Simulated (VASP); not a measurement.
# K (P1) in VASP: a series of runs, part 2 of 2

VASP 6.6.1. The steps go on from the part before.

## Step 4: Single point, r2SCAN

Input file POSCAR:

```
K
1.0
   -5.3951170334      5.3951170334      5.3951170334
    5.3951170334     -5.3951170334      5.3951170334
    2.6975585167      2.6975585167     -2.6975585167
K
4
Direct
    0.0147505605     -0.0259377135     -0.0399198013
    0.0437743053      0.5210472697      0.2016265807
    0.5036867566     -0.0123836053     -0.0267501148
    0.4377883715      0.5172741356     -0.1349568500
```

Input file INCAR.step1:

```
SYSTEM = K
PREC = Accurate
ENCUT = 520
ISMEAR = -1
SIGMA = 0.08
LREAL = .False.
LASPH = .True.
NELM = 100
NBANDS = 26
GGA = PE
ALGO = Normal
EDIFF = 1E-4
LWAVE = .True.
LCHARG = .False.
```

Input file INCAR.step2:

```
SYSTEM = K
PREC = Accurate
ENCUT = 520
EDIFF = 1E-6
ISMEAR = -1
SIGMA = 0.08
LREAL = .False.
LASPH = .True.
NELM = 100
ALGO = Normal
ISIF = 2
LWAVE = .False.
LCHARG = .True.
METAGGA = R2SCAN
LMIXTAU = .True.
LELF = .True.
LVHAR = .True.
NBANDS = 26
ISTART = 1
```

Input file KPOINTS:

```
regular mesh
0
Gamma
  3 3 5
  0 0 0
```

Potentials or basis: VASP PAW PBE potentials, release 64 (K_sv).

The run is started by

```console
$ cat potpaw_PBE.64/K_sv/POTCAR > POTCAR
$ cp INCAR.step1 INCAR
$ mpirun -np 1 vasp_std > vasp.out
$ cp INCAR.step2 INCAR
$ mpirun -np 1 vasp_std > vasp.out
```

OUTCAR:

```text
SYSTEM = K
   PREC = Accurate
   ENCUT = 520
   EDIFF = 1E-6
   ISMEAR = -1
   LREAL = .False.
   LASPH = .True.
   NELM = 100
   ISIF = 2
   METAGGA = R2SCAN
   ISTART = 1

 ion  position               nearest neighbor table
   1  0.015  0.974  0.960-
   2  0.044  0.521  0.202-
   3  0.504  0.988  0.973-
   4  0.438  0.517  0.865-

  LATTYP: Found a trigonal (rhomboedric) cell.
 ALAT       =     8.9467894499
 COS(alpha) =    -0.4545454545

  Lattice vectors:

 A1 = (  -2.6975585167,  -2.6975585167,  -8.0926755501)
 A2 = (  -2.6975585167,   8.0926755501,   2.6975585167)
 A3 = (   8.0926755501,  -2.6975585167,   2.6975585167)

Analysis of symmetry for initial positions (statically):
=====================================================================
 Subroutine PRICEL returns:
 Original cell was already a primitive cell.

 Routine SETGRP: Setting up the symmetry group for a
 trigonal (rhombohedral) supercell.

 Subroutine GETGRP returns: Found  1 space group operations
 (whereof  1 operations were pure point group operations)
 out of a pool of 12 trial point group operations.

The static configuration has the point symmetry C_1 .

Analysis of symmetry for dynamics (positions and initial velocities):
=====================================================================
 Subroutine PRICEL returns:
 Original cell was already a primitive cell.

 Routine SETGRP: Setting up the symmetry group for a
 trigonal (rhombohedral) supercell.

 Subroutine GETGRP returns: Found  1 space group operations
 (whereof  1 operations were pure point group operations)
 out of a pool of 12 trial point group operations.

The dynamic configuration has the point symmetry C_1 .

 Subroutine INISYM returns: Found  1 space group operations
 (whereof  1 operations are pure point group operations),
 and found     1 'primitive' translations

----------------------------------------------------------------------------------------

                                     Primitive cell

  volume of cell :     314.0744

  direct lattice vectors                    reciprocal lattice vectors
    -5.395117033  5.395117033  5.395117033     0.000000000  0.092676396  0.092676396
     5.395117033 -5.395117033  5.395117033     0.092676396  0.000000000  0.092676396
     2.697558517  2.697558517 -2.697558517     0.185352791  0.185352791  0.000000000

  length of vectors
     9.344616815  9.344616815  4.672308407     0.131064215  0.131064215  0.262128431

  position of ions in fractional coordinates (direct lattice)
     0.014750560  0.974062287  0.960080199
     0.043774305  0.521047270  0.201626581
     0.503686757  0.987616395  0.973249885
     0.437788371  0.517274136  0.865043150

  ion indices of the primitive-cell ions
   primitive index   ion index
                 1           1
                 2           2
                 3           3
                 4           4

----------------------------------------------------------------------------------------
[... 34 lines left out ...]
|                                                                             |
|     Results are often still useful ...                                      |
|                                                                             |
 -----------------------------------------------------------------------------

 WARNING: IBZKPT: internal override: KBLOWUP is changed to .FALSE.
      ... skipping the blow-up phase ...

 Subroutine IBZKPT returns following result:
 ===========================================

 Found     23 irreducible k-points:

 Following reciprocal coordinates:
            Coordinates               Weight
  0.000000  0.000000  0.000000      1.000000
  0.333333  0.000000  0.000000      2.000000
  0.000000  0.333333  0.000000      2.000000
  0.333333  0.333333  0.000000      2.000000
 -0.333333  0.333333  0.000000      2.000000
  0.000000  0.000000  0.200000      2.000000
[... 15 lines left out ...]
  0.333333 -0.333333  0.400000      2.000000
 -0.333333 -0.333333  0.400000      2.000000
   k-points           NKPTS =     23   k-points in BZ     NKDIM =     23   number of bands    NBANDS=     26
   number of dos      NEDOS =    301   number of ions     NIONS =      4
   total plane-waves  NPLWV = 176400
   dimension x,y,z NGX =    70 NGY =   70 NGZ =   36
   dimension x,y,z NGXF=   140 NGYF=  140 NGZF=   72
   ions per type =               4
   NGX,Y,Z   is equivalent  to a cutoff of  12.45, 12.45, 12.81 a.u.
   NGXF,Y,Z  is equivalent  to a cutoff of  24.91, 24.91, 25.62 a.u.
 SYSTEM =  K
   PREC   = accura    normal or accurate (medium, high low for compatibility)
   ISTART =      1    job   : 0-new  1-cont  2-samecut
   ICHARG =      0    charge: 1-file 2-atom 10-const
   ISPIN  =      1    spin polarized calculation?
   LNONCOLLINEAR =      F non collinear calculations
   LSORBIT =      F    spin-orbit coupling
   LASPH  =      T    aspherical Exc in radial PAW
   ENCUT  =  520.0 eV  38.22 Ry    6.18 a.u.  17.37 17.37  8.69*2*pi/ulx,y,z
   NELM   =    100;   NELMIN=  2; NELMDL=  0     # of ELM steps
   EDIFF  = 0.1E-05   stopping-criterion for ELM
   LREAL  =      F    real-space projection
[... 7 lines left out ...]
   TEBEG  =    0.0;   TEEND  =   0.0 temperature during run
   PSTRESS=    0.0 pullay stress
   NELECT =      36.0000    total number of electrons
   NUPDOWN=      -1.0000    fix difference up-down
   EMIN   =  10.00;   EMAX   =-10.00  energy-range for DOS
   EFERMI =   0.00;   METHOD = LEGACY
   ISMEAR =    -1;   SIGMA  =   0.08  broadening in eV -4-tet -1-fermi 0-gaus
   EFERMI_NEDOS =   21; number of points for ismear=-14 and -15
   IALGO  =     38    algorithm
   IMIX   =      4    mixing-type and parameters
     AMIX     =   0.40;   BMIX     =  1.00
     AMIX_MAG =   1.60;   BMIX_MAG =  1.00
  volume/ion in A,a.u.               =      78.52       529.87
  Fermi-wavevector in a.u.,A,eV,Ry     =   0.795240  1.502785  8.604411  0.632406
  Thomas-Fermi vector in A             =   1.901529
   LORBIT       =      0    0 simple, 1 ext, 2 COOP (PROOUT), +10 PAW based schemes
   METAGGA = R2SCAN    functional components
   LHFCALC =     F    Hartree Fock is set to
   AEXX    =    0.0000 exact exchange contribution
   IVDW    =     0    specifies the selected vdW correction
   LEPSILON=     F    determine dielectric tensor
   LRPA    =     F    only Hartree local field effects (RPA)
 non-spin polarized calculation
  energy-cutoff  :      520.00
  volume of cell :      314.07
 maximum number of plane-waves:      8513
 NGX is ok and might be reduce to    70
   NGX = 35   NGY = 35   NGZ = 17

 number of electron      36.0000000 magnetization

 Free energy of the ion-electron system (eV)
  ---------------------------------------------------
  ext. energy  EPLUGINS =         0.00000000
  ---------------------------------------------------
  free energy    TOTEN  =       -23.82967810 eV

  energy without entropy =      -23.75054608  energy(sigma->0) =      -23.79011209

 E-fermi :  -0.1912     XC(G=0):  -5.7270

 val. band max:       -0.2017938391   @ k =   0.3333  -0.3333   0.4000
 cond. band min:      -0.1838395324   @ k =   0.3333   0.3333   0.2000
 fundamental gap:      0.0179543068
 Fermi energy:        -0.1912197138

 k-point     1 :       0.0000    0.0000    0.0000
  band No.  band energies     occupation
      1     -33.9644      2.00000
      2     -33.9510      2.00000
      3     -33.9419      2.00000
      4     -33.9066      2.00000
      5     -16.7409      2.00000
      6     -16.7023      2.00000
[... 656 lines left out ...]
     25       2.0392      0.00000
     26       2.1875      0.00000

------------------------ aborting loop because EDIFF is reached ----------------------------------------

  FORCE on cell =-STRESS in cart. coord.  units (eV):
  Direction    XX          YY          ZZ          XY          YZ          ZX
  --------------------------------------------------------------------------------------
  -------------------------------------------------------------------------------------
  Total        0.2365241      0.5254693     -0.0498581     -0.1096542      0.0374472      0.1889754
  in kB        1.2065724      2.6805588     -0.2543397     -0.5593755      0.1910283      0.9640140
  external PRESSURE =       1.2109305 kB  Pullay stress =       0.0000000 kB

 VOLUME and BASIS-vectors are now :
 -----------------------------------------------------------------------------
  energy-cutoff  :      520.00
  volume of cell :      314.07
      direct lattice vectors                 reciprocal lattice vectors
    -5.395117033  5.395117033  5.395117033     0.000000000  0.092676396  0.092676396
     5.395117033 -5.395117033  5.395117033     0.092676396  0.000000000  0.092676396
     2.697558517  2.697558517 -2.697558517     0.185352791  0.185352791  0.000000000

 POSITION                                       TOTAL-FORCE (eV/Angst)
 -----------------------------------------------------------------------------------
      7.76547     -2.58573      2.74489         0.024632     -0.061904     -0.061992
      3.11884     -2.03104      2.50338        -0.047961     -0.334789     -0.181472
      5.23626      0.01454      5.42036         0.187249      0.019651      0.254860
      2.76234      1.90467      2.81917        -0.163920      0.377042     -0.011396
 -----------------------------------------------------------------------------------
    total drift:                               -0.000016     -0.000107     -0.000166

  FREE ENERGIE OF THE ION-ELECTRON SYSTEM (eV)
  ---------------------------------------------------
  free  energy   TOTEN  =       -23.8296781011 eV

  energy  without entropy=      -23.7505460763  energy(sigma->0) =      -23.79011209
```

It took 7.7 min on 1 thread of AMD EPYC 9R45 (Zen 5), shared host; peak memory 0.46 GiB.

What came out:

| Property | Result |
| --- | --- |
| Free energy | -23.8297 eV |
| Pressure | 0.1 GPa |
| Largest force | 0.411 eV/Å |
| Band gap on the k mesh | zero (band 18 reaches 0.65 eV, above the bottom of band 19 at -1.22 eV) |

Forces on the atoms (eV/Å):
```
K    0.025 -0.062 -0.062
K   -0.048 -0.335 -0.181
K    0.187  0.020  0.255
K   -0.164  0.377 -0.011
```

Stress tensor (GPa, compression positive):
```
 0.12 -0.06  0.10
-0.06  0.27  0.02
 0.10  0.02 -0.03
```

Levels at points of the mesh, in eV from the Fermi level:
| k point | band 14 | band 15 | band 16 | band 17 | band 18 | band 19 | band 20 | band 21 | band 22 | band 23 |
| --- | --- | --- | --- | --- | --- | --- | --- | --- | --- | --- |
| (0.00, 0.00, 0.00) | -16.41 | -16.40 | -16.40 | -2.22 | 0.39 | 0.49 | 0.52 | 0.67 | 0.72 | 0.82 |

Caveat: the PAW data sets were made with another functional, which shifts forces and pressure a little.
